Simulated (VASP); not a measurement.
# ZnO (I4/mmm) in VASP: single point with r2SCAN

Aim: the single point of ZnO with r2SCAN.

Everything below comes from runs of VASP 6.6.1. Logs are shortened: lines on timing, memory, paths and dates and some standing lists are left out, and cuts for length are marked.

### Step 1. The cell of the first run

It takes space group I4/mmm (No. 139, tetragonal). The conventional cell has a = 3.018 Å, b = 3.018 Å, c = 4.118 Å, α = 90.00°, β = 90.00°, γ = 90.00°. Zn (site symmetry 4/mmm) has 6 O at 2.06 to 2.13 Å within 2.7 Å. Within 2.7 Å of O (site symmetry 4/mmm) lie 6 Zn at 2.06 to 2.13 Å.

### Step 2. Single point, r2SCAN (uniaxial x strain -3.5%)

The input, POSCAR:

```
ZnO
1.0
    0.0000000000      2.1337703963      2.1337703963
    2.0590884324      0.0000000000      2.1337703963
    2.0590884324      2.1337703963      0.0000000000
Zn O
1 1
Direct
    0.0000000000      0.0000000000      0.0000000000
    0.5000000000      0.5000000000      0.5000000000
```

The input, INCAR.step1:

```
SYSTEM = ZnO
PREC     = Accurate       ! precision mode
ENCUT    = 1480           ! plane-wave cutoff, eV
ISMEAR   = 0              ! smearing method
SIGMA    = 0.01           ! smearing width, eV
LREAL    = .False.        ! projectors in reciprocal space
LASPH    = .True.         ! aspherical terms in the spheres
NELM     = 120            ! most SCF steps
NBANDS   = 16             ! bands
GGA      = PE             ! functional
ALGO     = Normal         ! electronic algorithm
EDIFF    = 1E-5           ! SCF threshold, eV
LWAVE    = .True.         ! write WAVECAR
LCHARG   = .False.        ! write CHGCAR
GGA_COMPAT= .False.
```

The input, INCAR.step2:

```
SYSTEM = ZnO
PREC     = Accurate       ! precision mode
ENCUT    = 1480           ! plane-wave cutoff, eV
EDIFF    = 1E-6           ! SCF threshold, eV
ISMEAR   = 0              ! smearing method
SIGMA    = 0.01           ! smearing width, eV
LREAL    = .False.        ! projectors in reciprocal space
LASPH    = .True.         ! aspherical terms in the spheres
NELM     = 120            ! most SCF steps
ALGO     = Normal         ! electronic algorithm
ISIF     = 2              ! what is computed and relaxed
LWAVE    = .False.        ! write WAVECAR
LCHARG   = .True.         ! write CHGCAR
METAGGA  = R2SCAN         ! meta-GGA
LMIXTAU  = .True.       
LELF     = .True.         ! ELF
LVHAR    = .True.       
NBANDS   = 16             ! bands
ISTART   = 1            
GGA_COMPAT= .False.
```

The input, KPOINTS:

```
Automatic mesh
0
Gamma
  10 10 10
  0 0 0
```

Potentials or basis: VASP PAW PBE potentials, release 64 (Zn, O_h).

On the command line:

```bash
cat potpaw_PBE.64/Zn/POTCAR potpaw_PBE.64/O_h/POTCAR > POTCAR
cp INCAR.step1 INCAR
mpirun -np 1 vasp_std > vasp.out
cp INCAR.step2 INCAR
mpirun -np 1 vasp_std > vasp.out
```

OUTCAR:

```text
SYSTEM = ZnO
   PREC = Accurate
   ENCUT = 1480
   EDIFF = 1E-6
   ISMEAR = 0
   LREAL = .False.
   LASPH = .True.
   NELM = 120
   ISIF = 2
   METAGGA = R2SCAN
   ISTART = 1

 ion  position               nearest neighbor table
   1  0.000  0.000  0.000-   2 2.06   2 2.06   2 2.13   2 2.13   2 2.13   2 2.13
   2  0.500  0.500  0.500-   1 2.06   1 2.06   1 2.13   1 2.13   1 2.13   1 2.13

  LATTYP: Found a body centered tetragonal cell.
 ALAT       =     3.0176070334
 C/A-ratio  =     1.3647160877

  Lattice vectors:

 A1 = (  -2.0590884324,   0.0000000000,  -2.1337703963)
 A2 = (  -2.0590884324,   0.0000000000,   2.1337703963)
 A3 = (   2.0590884324,   2.1337703963,   0.0000000000)

Analysis of symmetry for initial positions (statically):
=====================================================================
 Subroutine PRICEL returns:
 Original cell was already a primitive cell.

 Routine SETGRP: Setting up the symmetry group for a
 body centered tetragonal supercell.

 Subroutine GETGRP returns: Found 16 space group operations
 (whereof 16 operations were pure point group operations)
 out of a pool of 16 trial point group operations.

The static configuration has the point symmetry D_4h.

Analysis of symmetry for dynamics (positions and initial velocities):
=====================================================================
 Subroutine PRICEL returns:
 Original cell was already a primitive cell.

 Routine SETGRP: Setting up the symmetry group for a
 body centered tetragonal supercell.

 Subroutine GETGRP returns: Found 16 space group operations
 (whereof 16 operations were pure point group operations)
 out of a pool of 16 trial point group operations.

The dynamic configuration has the point symmetry D_4h.

 Subroutine INISYM returns: Found 16 space group operations
 (whereof 16 operations are pure point group operations),
 and found     1 'primitive' translations

----------------------------------------------------------------------------------------

                                     Primitive cell

  volume of cell :      18.7500

  direct lattice vectors                    reciprocal lattice vectors
     0.000000000  2.133770396  2.133770396    -0.242825899  0.234326993  0.234326993
     2.059088432  0.000000000  2.133770396     0.242825899 -0.234326993  0.234326993
     2.059088432  2.133770396  0.000000000     0.242825899  0.234326993 -0.234326993

  length of vectors
     3.017607033  2.965269174  2.965269174     0.410831713  0.410831713  0.410831713

  position of ions in fractional coordinates (direct lattice)
     0.000000000  0.000000000  0.000000000
     0.500000000  0.500000000  0.500000000

  ion indices of the primitive-cell ions
   primitive index   ion index
                 1           1
                 2           2

----------------------------------------------------------------------------------------

 KPOINTS: Automatic mesh

Automatic generation of k-mesh.
 Grid dimensions read from file:
 generate k-points for:   10   10   10

 Generating k-lattice:

  Cartesian coordinates                     Fractional coordinates (reciprocal lattice)
    -0.024282590  0.023432699  0.023432699     0.100000000  0.000000000  0.000000000
     0.024282590 -0.023432699  0.023432699     0.000000000  0.100000000  0.000000000
     0.024282590  0.023432699 -0.023432699     0.000000000  0.000000000  0.100000000

  Length of vectors
     0.041083171  0.041083171  0.041083171

  Shift w.r.t. Gamma in fractional coordinates (k-lattice)
     0.000000000  0.000000000  0.000000000

 Subroutine IBZKPT returns following result:
 ===========================================

 Found    102 irreducible k-points:

 Following reciprocal coordinates:
            Coordinates               Weight
  0.000000  0.000000  0.000000      1.000000
  0.100000 -0.000000 -0.000000      8.000000
  0.200000 -0.000000 -0.000000      8.000000
  0.300000 -0.000000 -0.000000      8.000000
  0.400000 -0.000000 -0.000000      8.000000
  0.500000 -0.000000 -0.000000      4.000000
[... 16 lines left out ...]
  0.300000  0.300000  0.000000      4.000000
  0.400000  0.300000 -0.000000     16.000000
 [... further k-points ...]
   k-points           NKPTS =    102   k-points in BZ     NKDIM =    102   number of bands    NBANDS=     16
   number of dos      NEDOS =    301   number of ions     NIONS =      2
   total plane-waves  NPLWV =  64000
   dimension x,y,z NGX =    40 NGY =   40 NGZ =   40
   dimension x,y,z NGXF=    80 NGYF=   80 NGZF=   80
   ions per type =               1   1
   NGX,Y,Z   is equivalent  to a cutoff of  22.04, 22.43, 22.43 a.u.
   NGXF,Y,Z  is equivalent  to a cutoff of  44.07, 44.85, 44.85 a.u.
 SYSTEM =  ZnO
   PREC   = accura    normal or accurate (medium, high low for compatibility)
   ISTART =      1    job   : 0-new  1-cont  2-samecut
   ICHARG =      0    charge: 1-file 2-atom 10-const
   ISPIN  =      1    spin polarized calculation?
   LNONCOLLINEAR =      F non collinear calculations
   LSORBIT =      F    spin-orbit coupling
   LASPH  =      T    aspherical Exc in radial PAW
   ENCUT  = 1480.0 eV 108.78 Ry   10.43 a.u.   9.47  9.30  9.30*2*pi/ulx,y,z
   NELM   =    120;   NELMIN=  2; NELMDL=  0     # of ELM steps
   EDIFF  = 0.1E-05   stopping-criterion for ELM
   LREAL  =      F    real-space projection
   EDIFFG = 0.1E-04   stopping-criterion for IOM
   NSW    =      0    number of steps for IOM
   IBRION =     -1    ionic relax: 0-MD 1-quasi-New 2-CG
   NFREE  =      0    steps in history (QN), initial steepest desc. (CG)
   ISIF   =      2    stress and relaxation
   ISYM   =      2    0-nonsym 1-usesym 2-fastsym
   POTIM  = 0.5000    time-step for ionic-motion
   TEBEG  =    0.0;   TEEND  =   0.0 temperature during run
   PSTRESS=    0.0 pullay stress
   NELECT =      18.0000    total number of electrons
   NUPDOWN=      -1.0000    fix difference up-down
   EMIN   =  10.00;   EMAX   =-10.00  energy-range for DOS
   EFERMI =   0.00;   METHOD = LEGACY
   ISMEAR =     0;   SIGMA  =   0.01  broadening in eV -4-tet -1-fermi 0-gaus
   EFERMI_NEDOS =   21; number of points for ismear=-14 and -15
   IALGO  =     38    algorithm
   IMIX   =      4    mixing-type and parameters
     AMIX     =   0.40;   BMIX     =  1.00
     AMIX_MAG =   1.60;   BMIX_MAG =  1.00
  volume/ion in A,a.u.               =       9.37        63.27
  Fermi-wavevector in a.u.,A,eV,Ry     =   1.614974  3.051858 35.485914  2.608141
  Thomas-Fermi vector in A             =   2.709796
   LORBIT       =      0    0 simple, 1 ext, 2 COOP (PROOUT), +10 PAW based schemes
   METAGGA = R2SCAN    functional components
   LHFCALC =     F    Hartree Fock is set to
   AEXX    =    0.0000 exact exchange contribution
   IVDW    =     0    specifies the selected vdW correction
   LEPSILON=     F    determine dielectric tensor
   LRPA    =     F    only Hartree local field effects (RPA)
 non-spin polarized calculation
 Gauss-broadening in eV      SIGMA  =   0.01
  energy-cutoff  :     1480.00
  volume of cell :       18.75
 maximum number of plane-waves:      2443
 NGX is ok and might be reduce to    40

 number of electron      18.0000001 magnetization

 Free energy of the ion-electron system (eV)
  ---------------------------------------------------
  ext. energy  EPLUGINS =         0.00000000
  ---------------------------------------------------
  free energy    TOTEN  =       -17.93819670 eV

  energy without entropy =      -17.93819670  energy(sigma->0) =      -17.93819670

 E-fermi :   3.4625     XC(G=0): -13.3564

 val. band max:        3.3645924602   @ k =   0.5000  -0.0000  -0.0000
 cond. band min:       4.9893007603   @ k =   0.0000   0.0000   0.0000
 fundamental gap:      1.6247083001
 Fermi energy:         3.4625250237

 k-point     1 :       0.0000    0.0000    0.0000
  band No.  band energies     occupation
      1     -16.7186      2.00000
      2      -1.7471      2.00000
      3      -1.7471      2.00000
      4      -1.6981      2.00000
      5      -1.5671      2.00000
      6      -1.4947      2.00000
[... 8 lines left out ...]
     15      24.0818      0.00000
     16      24.0818      0.00000

 k-point     2 :       0.1000   -0.0000   -0.0000
  band No.  band energies     occupation
      1     -16.6030      2.00000
      2      -1.8338      2.00000
      3      -1.7944      2.00000
      4      -1.7452      2.00000
      5      -1.6409      2.00000
      6      -1.6143      2.00000
[... 8 lines left out ...]
     15      24.0679      0.00000
     16      24.7665      0.00000

 k-point     3 :       0.2000   -0.0000   -0.0000
  band No.  band energies     occupation
      1     -16.2838      2.00000
      2      -2.3159      2.00000
      3      -2.1341      2.00000
      4      -2.1257      2.00000
      5      -1.5568      2.00000
      6      -1.5559      2.00000
[... 8 lines left out ...]
     15      24.8915      0.00000
     16      25.1504      0.00000

 k-point     4 :       0.3000   -0.0000   -0.0000
  band No.  band energies     occupation
      1     -15.8495      2.00000
      2      -3.2996      2.00000
      3      -2.5351      2.00000
      4      -2.5097      2.00000
      5      -1.4402      2.00000
      6      -1.4178      2.00000
[... 8 lines left out ...]
     15      26.4194      0.00000
     16      26.5120      0.00000

 k-point     5 :       0.4000   -0.0000   -0.0000
  band No.  band energies     occupation
      1     -15.4561      2.00000
      2      -4.2027      2.00000
      3      -2.8196      2.00000
      4      -2.7759      2.00000
      5      -1.3430      2.00000
      6      -1.3008      2.00000
[... 8 lines left out ...]
     15      28.3144      0.00000
     16      28.4195      0.00000

 k-point     6 :       0.5000   -0.0000   -0.0000
  band No.  band energies     occupation
      1     -15.2933      2.00000
      2      -4.5556      2.00000
      3      -2.9202      2.00000
      4      -2.8707      2.00000
      5      -1.3054      2.00000
      6      -1.2553      2.00000
[... 8 lines left out ...]
     15      29.5239      0.00000
     16      29.8252      0.00000
[... 267 lines left out ...]
 k-point    21 :      -0.3000    0.2000    0.0000
  band No.  band energies     occupation
      1     -15.3912      2.00000
      2      -3.8214      2.00000
      3      -2.7909      2.00000
      4      -2.5416      2.00000
      5      -1.4050      2.00000
      6      -1.2468      2.00000
[... 8 lines left out ...]
     15      27.2973      0.00000
     16      27.9722      0.00000

 k-point    22 :      -0.2000    0.2000    0.0000
  band No.  band energies     occupation
      1     -15.7209      2.00000
      2      -3.3881      2.00000
      3      -2.6665      2.00000
      4      -2.3005      2.00000
      5      -1.5051      2.00000
      6      -1.2957      2.00000
[... 8 lines left out ...]
     15      26.8036      0.00000
     16      27.9969      0.00000

 k-point    23 :       0.3000    0.3000    0.0000
  band No.  band energies     occupation
      1     -15.7183      2.00000
      2      -3.2456      2.00000
      3      -2.0319      2.00000
      4      -1.5786      2.00000
      5      -1.5648      2.00000
      6      -1.3833      2.00000
[... 8 lines left out ...]
     15      31.9950      0.00000
     16      33.7878      0.00000

 k-point    24 :       0.4000    0.3000   -0.0000
  band No.  band energies     occupation
      1     -15.4736      2.00000
      2      -3.2783      2.00000
      3      -2.1874      2.00000
      4      -1.7593      2.00000
      5      -1.4826      2.00000
      6      -1.2632      2.00000
[... 8 lines left out ...]
     15      32.3287      0.00000
     16      33.2409      0.00000

 [... further k-points ...]

------------------------ aborting loop because EDIFF is reached ----------------------------------------

  FORCE on cell =-STRESS in cart. coord.  units (eV):
  Direction    XX          YY          ZZ          XY          YZ          ZX
  --------------------------------------------------------------------------------------
  -------------------------------------------------------------------------------------
  Total        1.5253091      0.8745723      0.8745723     -0.0000000      0.0000000      0.0000000
  in kB      130.3371102     74.7318813     74.7318813     -0.0000000      0.0000000      0.0000000
  external PRESSURE =      93.2669576 kB  Pullay stress =       0.0000000 kB

 VOLUME and BASIS-vectors are now :
 -----------------------------------------------------------------------------
  energy-cutoff  :     1480.00
  volume of cell :       18.75
      direct lattice vectors                 reciprocal lattice vectors
     0.000000000  2.133770396  2.133770396    -0.242825899  0.234326993  0.234326993
     2.059088432  0.000000000  2.133770396     0.242825899 -0.234326993  0.234326993
     2.059088432  2.133770396  0.000000000     0.242825899  0.234326993 -0.234326993

 POSITION                                       TOTAL-FORCE (eV/Angst)
 -----------------------------------------------------------------------------------
      0.00000      0.00000      0.00000        -0.000000      0.000000      0.000000
      2.05909      2.13377      2.13377         0.000000     -0.000000     -0.000000
 -----------------------------------------------------------------------------------
    total drift:                                0.000000     -0.000000     -0.000000

  FREE ENERGIE OF THE ION-ELECTRON SYSTEM (eV)
  ---------------------------------------------------
  free  energy   TOTEN  =       -17.9381967016 eV

  energy  without entropy=      -17.9381967016  energy(sigma->0) =      -17.93819670
```

Wall time 12 min (1 thread of AMD EPYC 7R43 (Zen 3), shared host); peak memory 0.33 GiB.

What came out:

```
Free energy            : -17.9382 eV
Pressure               : 9.3 GPa
Band gap on the k mesh : 1.62 eV (least direct gap 3.27 eV)
```

Levels at points of the mesh, in eV from the valence-band top:
| k point | band 5 | band 6 | band 7 | band 8 | band 9 | band 10 | band 11 | band 12 | band 13 | band 14 |
| --- | --- | --- | --- | --- | --- | --- | --- | --- | --- | --- |
| (0.00, 0.00, 0.00) | -4.93 | -4.86 | -1.84 | -1.65 | -1.65 | 1.62 | 18.90 | 18.90 | 19.07 | 19.35 |
| (0.50, 0.00, 0.00) | -4.67 | -4.62 | -3.78 | -0.23 | 0.00 | 6.13 | 10.29 | 13.49 | 14.32 | 20.64 |
| (0.50, 0.50, 0.00) | -4.56 | -4.49 | -4.20 | -3.36 | -3.01 | 5.12 | 11.65 | 12.09 | 16.69 | 17.50 |
| (0.00, 0.50, 0.50) | -4.51 | -4.51 | -4.12 | -3.32 | -3.32 | 5.08 | 11.61 | 12.18 | 16.62 | 16.62 |

Caveat: the cell differs from its parent crystal (uniaxial x strain -3.5%); the stress differs along the axes, from 7 to 13 GPa; the structure was generated, so it needn't be the stable form of ZnO; the PAW data sets were made with another functional, which shifts forces and pressure a little. A k mesh can miss the band edges.
